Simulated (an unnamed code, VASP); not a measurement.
**Ni: VASP beside the unnamed code**

File INCAR:

```
  PREC = Accurate
  ENCUT = 520
  EDIFF = 1E-7
  ISMEAR = 0
  SIGMA = 0.1
  LREAL = F
  LASPH = T
  NELM = 150
  ALGO = Normal
  ISIF = 2
  LWAVE = F
  LCHARG = F
  ISPIN = 2
  MAGMOM = 0.6
  LORBIT = 11
  LMAXMIX = 4
  GGA = PS
  NBANDS = 15
```

Contents of KPOINTS:

```
regular mesh
0
Gamma
  22 22 22
```

Contents of POSCAR:

```
Ni
1.0
   -1.3911776559      1.3911776559      1.3911776559
    1.3911776559     -1.3911776559      1.3911776559
    1.3911776559      1.3911776559     -1.3911776559
Ni
1
Direct
    0.0000000000      0.0000000000      0.0000000000
```

Input for the unnamed code:

```yaml
crystal:
  lattice:
    - [-1.3911776559, 1.3911776559, 1.3911776559]
    - [1.3911776559, -1.3911776559, 1.3911776559]
    - [1.3911776559, 1.3911776559, -1.3911776559]
  atoms:
    - { symbol: Ni, position: [0.0, 0.0, 0.0], spin: 0.6 }
basis:
  ecutwfc: 420
kpoints:
  mp_grid: { grid: [22, 22, 22] }
hamiltonian:
  xc: pbesol
scf:
  occupations: { method: gaussian, width: 0.1 }
output:
  forces: true
  stress: true
  eigenvalues: true
  populations: true
magnetization:
  spin_polarized: true
```

Alike in both runs: task single point; functional PBEsol; k mesh 22 × 22 × 22; occupations gaussian, width 0.1 eV; collinear spin.

|  | VASP | unnamed code |
| --- | --- | --- |
| version | VASP 6.6.1 | unnamed code |
| potentials or method | VASP PAW PBE potentials, release 64 (Ni) | scalar-relativistic, plane waves, PAW |
| plane-wave cutoff (eV) | 520 | 420 |
| valence electrons in the cell | 10 | 18 |

```tsv
	VASP	unnamed code	unnamed code less VASP
gap on the k mesh at the Fermi level (eV)	none	none	-
pressure (GPa)	-6.1	-6.1	-0.01
net moment per atom (μB)	0.53	0.54	+0.008
size of the moment on the site where the two differ most (μB)	0.54	0.57	+0.030
```

VASP's potentials were made for PBE, not for PBEsol. Site moments also hang on the region over which each program counts them. A gap of «none» marks a metal or a gap that the smearing closes. The functional is the same, so the differences come from potentials, cutoffs and numerics. VASP's potentials hold 10 valence electrons a cell and the unnamed code's 18, so a difference there can come from the potentials and not from the codes.

How long it took:

|  | VASP | unnamed code |
| --- | --- | --- |
| wall time | not given | 23 s |
| run on | 1 core | 1 thread |
| processor | Intel Xeon 6975P-C (Granite Rapids) | Intel Xeon at 2.5 GHz (Skylake/Cascade Lake) |
| launch command | `mpirun -np 1 vasp_std > vasp.out` | `dft run input.yaml --threads 1 --pin off --max-ram 2560MiB --backend cpu --events-out ev --progress --plain --runs-dir out` |

Each time is that of a single run on a host shared with other jobs, which can slow it. A time includes anything else that the run computed. The unnamed code was a development build. These times show the scale of the cost.
